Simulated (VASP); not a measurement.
Input of a VASP 6.6.1 run:

The input POSCAR:

```
Ni
1.0
    0.0000000000      1.7855000000      1.7855000000
    1.7855000000      0.0000000000      1.7855000000
    1.7855000000      1.7855000000      0.0000000000
Ni
1
Direct
    0.0000000000      0.0000000000      0.0000000000
```

The input INCAR.step1:

```
ALGO = Normal
EDIFF = 1E-5
ENCUT = 660
GGA = PE
GGA_COMPAT = F
ISMEAR = -1
ISPIN = 2
LASPH = T
LCHARG = F
LMAXMIX = 4
LREAL = F
LWAVE = T
MAGMOM = 2
NBANDS = 15
NELM = 200
PREC = Accurate
SIGMA = 0.1
```

INCAR.step2

```
ALGO = Normal
EDIFF = 1E-6
ENCUT = 660
GGA_COMPAT = F
ISIF = 2
ISMEAR = -1
ISPIN = 2
ISTART = 1
LASPH = T
LCHARG = F
LMAXMIX = 4
LMIXTAU = T
LORBIT = 11
LREAL = F
LWAVE = F
MAGMOM = 2
METAGGA = R2SCAN
NBANDS = 15
NELM = 200
PREC = Accurate
SIGMA = 0.1
```

The input KPOINTS:

```
k-points
0
Gamma
  12 12 12
```

Potentials or basis: VASP PAW PBE potentials, release 64 (Ni).

Command:

```console
$ cat potpaw_PBE.64/Ni/POTCAR > POTCAR
$ cp INCAR.step1 INCAR
$ mpirun -np 1 vasp_std > vasp.out
$ cp INCAR.step2 INCAR
$ mpirun -np 1 vasp_std > vasp.out
```

Problem. Estimate the site moments.

Solution. Ni +0.77 μB.

Problem. What does it give for the net moment?

Solution. 0.74 μB per cell.

Problem. Predict the pressure.

Solution. -13.7 GPa.

Caveat: the cell stands under tension; the PAW data sets were made with another functional, which shifts forces and pressure a little.

Timing: the r2SCAN single point behind this took 66 s of wall time on one MPI rank of Intel Xeon 8481C. The host was shared with other jobs, which can slow a run.
